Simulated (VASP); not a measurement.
Runs of VASP 6.6.1 on Pt. The structure is that of space group P6_3/mmc (No. 194), or close to it. The cells are those of the table. This isn't the form of Pt at room conditions, which is fcc.

| task | level | potentials or basis | cell | gap on the mesh (eV) | pressure (GPa) |
| --- | --- | --- | --- | --- | --- |
| single point | LDA | VASP PAW LDA potentials, release 64 (Pt) | a = 2.719, b = 2.719, c = 4.651 Å, angles 90.0, 90.0, 120.0°, 2 atoms | none | (a) |
| single point | BLYP+D3(BJ) | VASP PAW PBE potentials, release 64 (Pt) | a = 2.756, b = 2.756, c = 4.717 Å, angles 90.0, 90.0, 120.0°, 2 atoms | none | 1.4 |
| relaxation of cell and atoms | LDA | VASP PAW LDA potentials, release 64 (Pt) | relaxed from a = 2.761, b = 2.761, c = 4.792 Å, angles 90.0, 90.0, 120.0°, 2 atoms | none | 0.0 |
| single point | PBEsol | VASP PAW PBE potentials, release 64 (Pt) | a = 2.737, b = 2.737, c = 4.678 Å, angles 90.0, 90.0, 120.0°, 2 atoms | none | -0.4 |

Alike in all rows: no spin polarisation; k mesh 12 × 12 × 6; cutoff (eV) 500; smearing fermi-dirac 0.15 eV.

Problem. Fill in the values left out.

Solution. (a) 0.8.

Caveats: spin-orbit coupling is left out, which moves the levels of the heavy elements; the PAW data sets were made with another functional, which shifts forces and pressure a little (at least some runs); the dispersion term is far too large for a dense solid, which distorts pressure and volume (at least some runs).

A k mesh can miss the band edges, and the runs leave out spin-orbit coupling on Pt.

A gap of «none» marks levels without a gap at the run's occupations.

Wall times with 2 atoms in the input: LDA single point, 20 s; BLYP+D3(BJ) single point, 28 s; PBEsol single point, 33 s; LDA cell relaxation, 3.9 min. They ran on one MPI rank of Intel Xeon (Emerald Rapids) or Intel Xeon 8481C. Launch command: `mpirun -np 1 vasp_std > vasp.out`. Each time covers all that its run computed. The hosts were shared with other jobs.
